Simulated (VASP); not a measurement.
Input of a VASP 6.6.1 run:

INCAR

```
SYSTEM = AlN
ALGO = Normal
EDIFF = 1E-6
ENCUT = 600
GGA = PE
GGA_COMPAT = .False.
ISIF = 2
ISMEAR = 0
LASPH = .True.
LCHARG = .False.
LREAL = .False.
LWAVE = .False.
NBANDS = 11
NELM = 120
PREC = Accurate
SIGMA = 0.01
```

KPOINTS

```
k-points
0
Gamma
  12 12 12
  0 0 0
```

POSCAR

```
AlN
1.0
    0.0000000000      2.0188684454      2.0188684454
    2.0188684454      0.0000000000      2.0188684454
    2.0188684454      2.0188684454      0.0000000000
Al N
1 1
Direct
    0.0000000000      0.0000000000      0.0000000000
    0.5000000000      0.5000000000      0.5000000000
```

Potentials or basis: VASP PAW PBE potentials, release 64 (Al, N).

Run with:

```bash
$ cat potpaw_PBE.64/Al/POTCAR potpaw_PBE.64/N/POTCAR > POTCAR
$ mpirun -np 1 vasp_std > vasp.out
```

Predict the pressure.

6.0 GPa.

Predict the band gap on the k mesh.

4.65 eV, indirect (least direct gap 5.74 eV).

A k mesh can miss the band edges. A hybrid or GW would open this gap; PBE tends to underestimate it.

Run time: the PBE single point behind this (2 atoms in its input) needed 6.9 s of wall time on one MPI rank of Intel Xeon Platinum 8488C (Sapphire Rapids). The host was shared with other jobs, which can slow a run.
